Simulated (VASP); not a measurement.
# YbSb3 (Fm-3m) in VASP: further runs, part 2 of 2

VASP 6.6.1.

**3. Relaxation of cell and atoms, PBE**

This run uses another cell than the first one, of 28.10 Å³/atom, 0.995 times its volume.

INCAR

```
SYSTEM = YbSb3
ALGO = Normal ; EDIFF = 1E-7
EDIFFG = -0.01 ; ENCUT = 600
GGA = PE ; IBRION = 2
ISIF = 3 ; ISMEAR = 0
LASPH = .True. ; LCHARG = .False.
LREAL = .False. ; LWAVE = .False.
NELM = 100 ; NSW = 100
PREC = Accurate ; SIGMA = 0.1
```

KPOINTS

```
k-points
0
Gamma
  10 10 10
  0 0 0
```

POSCAR

```
YbSb3
1.0
    0.0000000000      3.8303180986      3.8303180986
    3.8303180986      0.0000000000      3.8303180986
    3.8303180986      3.8303180986      0.0000000000
Yb Sb
1 3
Direct
    0.5000000000      0.5000000000      0.5000000000
    0.2500000000      0.2500000000      0.2500000000
    0.7500000000      0.7500000000      0.7500000000
    0.0000000000      0.0000000000      0.0000000000
```

Potentials or basis: VASP PAW PBE potentials, release 64 (Yb, Sb).

Run with:

```sh
$ cat potpaw_PBE.64/Yb/POTCAR potpaw_PBE.64/Sb/POTCAR > POTCAR
$ mpirun -np 1 vasp_std > vasp.out
```

Wall time 45 min (1 thread of Intel Xeon Platinum 8259CL at 2.50GHz (Skylake/Cascade Lake), shared host); peak memory 0.48 GiB.

Results (log left out):

```yaml
Free_energy: -16.7640 eV
Relaxed_volume: 28.21 Å³/atom
Relaxed_cell: a = 5.424 Å, b = 5.424 Å, c = 5.424 Å, α = 60.00°, β = 60.00°, γ = 60.00°
Space_group_after_relaxing_to_0.05_Å: Fm-3m (No. 225)
Energy_gained_by_relaxing: 0.0 meV/atom
Ionic_steps: 4
Pressure_after_relaxing: -0.1 GPa
```

Final structure:
```
Yb Sb
1.0
     0.00000    3.83545    3.83545
     3.83545    0.00000    3.83545
     3.83545    3.83545    0.00000
Yb Sb
1 3
Direct
  0.50000 0.50000 0.50000
  0.25000 0.25000 0.25000
  0.75000 0.75000 0.75000
  0.00000 0.00000 0.00000
```

Levels at points of the mesh, in eV from the Fermi level:
```tsv
k point	band 16	band 17	band 18	band 19	band 20	band 21	band 22	band 23
(0.00, 0.00, 0.00)	-0.39	-0.37	-0.34	-0.34	-0.34	0.95	0.95	0.95
(0.50, 0.00, 0.00)	-0.39	-0.37	-0.34	-0.34	0.36	0.58	0.58	1.89
(0.50, 0.50, 0.00)	-0.38	-0.38	0.08	0.08	0.31	1.72	2.22	2.22
```

Caveat: spin-orbit coupling is left out, which moves the levels of the heavy elements; without U or exact exchange the f levels are misplaced, which can close gaps and shift moments and volumes. Spin polarisation is off, so any magnetic state and its effect on volume and gap are missing.

**4. Single point, PBE**

INCAR

```
PREC     = Accurate       # precision mode
ENCUT    = 520            # plane-wave cutoff, eV
EDIFF    = 1E-7           # SCF threshold, eV
ISMEAR   = 0              # smearing method
SIGMA    = 0.1            # smearing width, eV
LREAL    = False          # projectors in reciprocal space
LASPH    = True           # aspherical terms in the spheres
NELM     = 100            # most SCF steps
ALGO     = Normal         # electronic algorithm
ISIF     = 2              # what is computed and relaxed
LWAVE    = False          # write WAVECAR
LCHARG   = True           # write CHGCAR
GGA      = PE             # functional
LELF     = True           # ELF
LVHAR    = True         
NBANDS   = 28             # bands
```

KPOINTS

```
regular mesh
0
Gamma
  10 10 10
```

POSCAR

```
YbSb3
1.0
    0.0000000000      3.8361797110      3.8361797110
    3.8361797110      0.0000000000      3.8361797110
    3.8361797110      3.8361797110      0.0000000000
Yb Sb
1 3
Direct
    0.5000000000      0.5000000000      0.5000000000
    0.2500000000      0.2500000000      0.2500000000
    0.7500000000      0.7500000000      0.7500000000
    0.0000000000      0.0000000000      0.0000000000
```

Potentials or basis: VASP PAW PBE potentials, release 64 (Yb, Sb).

Run with:

```sh
$ cat potpaw_PBE.64/Yb/POTCAR potpaw_PBE.64/Sb/POTCAR > POTCAR
$ mpirun -np 1 vasp_std > vasp.out
```

OUTCAR:

```text
PREC = Accurate
   ENCUT = 520
   EDIFF = 1E-7
   ISMEAR = 0
   LREAL = False
   LASPH = True
   NELM = 100
   ISIF = 2
   GGA = PE

 ion  position               nearest neighbor table
   1  0.500  0.500  0.500-   2 3.32   2 3.32   2 3.32   2 3.32   3 3.32   3 3.32   3 3.32   3 3.32

   2  0.250  0.250  0.250-   4 3.32   4 3.32   4 3.32   1 3.32   4 3.32   1 3.32   1 3.32   1 3.32

   3  0.750  0.750  0.750-   1 3.32   1 3.32   1 3.32   1 3.32   4 3.32   4 3.32   4 3.32   4 3.32

   4  0.000  0.000  0.000-   3 3.32   3 3.32   3 3.32   2 3.32   3 3.32   2 3.32   2 3.32   2 3.32

  LATTYP: Found a face centered cubic cell.
 ALAT       =     7.6723594220

  Lattice vectors:

 A1 = (   0.0000000000,   3.8361797110,   3.8361797110)
 A2 = (   3.8361797110,   0.0000000000,   3.8361797110)
 A3 = (   3.8361797110,   3.8361797110,   0.0000000000)

Analysis of symmetry for initial positions (statically):
=====================================================================
 Subroutine PRICEL returns:
 Original cell was already a primitive cell.

[... 167 lines left out ...]
  ext. energy  EPLUGINS =         0.00000000
  ---------------------------------------------------
  free energy    TOTEN  =       -16.76358109 eV

  energy without entropy =      -16.74490139  energy(sigma->0) =      -16.75424124

 E-fermi :   6.5913     XC(G=0): -10.1256

 val. band max:        6.5623383416   @ k =   0.5000   0.3000   0.1000
 cond. band min:       6.5924400991   @ k =  -0.4000   0.4000   0.1000
 fundamental gap:      0.0301017576
 Fermi energy:         6.5913262557

 k-point     1 :       0.0000    0.0000    0.0000
  band No.  band energies     occupation
      1     -45.1409      2.00000
      2     -17.4952      2.00000
      3     -17.4952      2.00000
      4     -17.4952      2.00000
      5      -5.2980      2.00000
      6      -1.1432      2.00000
[... 733 lines left out ...]
     27      12.0034      0.00000
     28      12.0786      0.00000

 [... further k-points ...]
[... 5 lines left out ...]
  --------------------------------------------------------------------------------------
  -------------------------------------------------------------------------------------
  Total       -0.0424257     -0.0424257     -0.0424257      0.0000000      0.0000000     -0.0000000
  in kB       -0.6020228     -0.6020228     -0.6020228      0.0000000      0.0000000     -0.0000000
  external PRESSURE =      -0.6020228 kB  Pullay stress =       0.0000000 kB

 VOLUME and BASIS-vectors are now :
 -----------------------------------------------------------------------------
  energy-cutoff  :      520.00
  volume of cell :      112.91
      direct lattice vectors                 reciprocal lattice vectors
     0.000000000  3.836179711  3.836179711    -0.130338002  0.130338002  0.130338002
     3.836179711  0.000000000  3.836179711     0.130338002 -0.130338002  0.130338002
     3.836179711  3.836179711  0.000000000     0.130338002  0.130338002 -0.130338002

 POSITION                                       TOTAL-FORCE (eV/Angst)
 -----------------------------------------------------------------------------------
      3.83618      3.83618      3.83618        -0.000000      0.000000      0.000000
      1.91809      1.91809      1.91809         0.000000     -0.000000      0.000000
      5.75427      5.75427      5.75427        -0.000000     -0.000000     -0.000000
      0.00000      0.00000      0.00000        -0.000000      0.000000      0.000000
 -----------------------------------------------------------------------------------
    total drift:                               -0.000000     -0.000000      0.000000

  FREE ENERGIE OF THE ION-ELECTRON SYSTEM (eV)
  ---------------------------------------------------
  free  energy   TOTEN  =       -16.7635810909 eV

  energy  without entropy=      -16.7449013883  energy(sigma->0) =      -16.75424124
```

stdout:

```text
POSCAR found type information on POSCAR YbSb
 POSCAR found :  2 types and       4 ions
 scaLAPACK will be used
 LDA part: xc-table for (Slater+PW92), standard interpolation
 POSCAR, INCAR and KPOINTS ok, starting setup
 FFT: planning ... GRIDC
 FFT: planning ... GRID_SOFT
 FFT: planning ... GRID
 WAVECAR not read
 entering main loop
```

Run time: 7.5 min. Hardware: 1 thread of Intel Xeon Platinum 8259CL at 2.50GHz (Skylake/Cascade Lake), shared host; peak memory 0.34 GiB.

Results:

```
Free energy : -16.7636 eV
Pressure    : -0.1 GPa
```

Caveat: spin-orbit coupling is left out, which moves the levels of the heavy elements; without U or exact exchange the f levels are misplaced, which can close gaps and shift moments and volumes. Spin polarisation is off, so any magnetic state and its effect on volume and gap are missing.
